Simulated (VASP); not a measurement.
Input of a VASP 6.6.1 run:

The input INCAR:

```
SYSTEM = Fe3Ir
ALGO = Normal
EDIFF = 1E-6
ENCUT = 600
GGA = PE
GGA_COMPAT = .False.
ISIF = 2
ISMEAR = -1
LASPH = .True.
LCHARG = .True.
LELF = .True.
LREAL = .False.
LVHAR = .True.
LWAVE = .False.
NBANDS = 24
NELM = 120
PREC = Accurate
SIGMA = 0.0655
```

Contents of KPOINTS:

```
k-points
0
Gamma
  9 9 9
  0 0 0
```

POSCAR

```
Fe3Ir
1.0
    3.7658910000      0.0000000000      0.0000000000
    0.0000000000      3.7658910000      0.0000000000
    0.0000000000      0.0000000000      3.7658910000
Fe Ir
3 1
Direct
    0.0000000000      0.5000000000      0.5000000000
    0.5000000000      0.0000000000      0.5000000000
    0.5000000000      0.5000000000      0.0000000000
    0.0000000000      0.0000000000      0.0000000000
```

Potentials or basis: VASP PAW PBE potentials, release 64 (Fe, Ir).

The run is started by

```console
$ cat potpaw_PBE.64/Fe/POTCAR potpaw_PBE.64/Ir/POTCAR > POTCAR
$ mpirun -np 1 vasp_std > vasp.out
```

**Question.** Estimate the pressure.

**Answer.** -32.1 GPa.

**Question.** What does it give for the band gap on the k mesh?

**Answer.** Zero (an odd number of electrons rules out a gap without spin polarisation).

Caveat: the cell stands under tension; spin-orbit coupling is left out, which moves the levels of the heavy elements; the run has no spin polarisation. Spin polarisation is off, so any magnetic state and its effect on volume and gap are missing.

The PBE single point behind this (4 atoms in its input) took 46 s of wall time on one MPI rank of Intel Xeon (Emerald Rapids). The host was shared with other jobs.
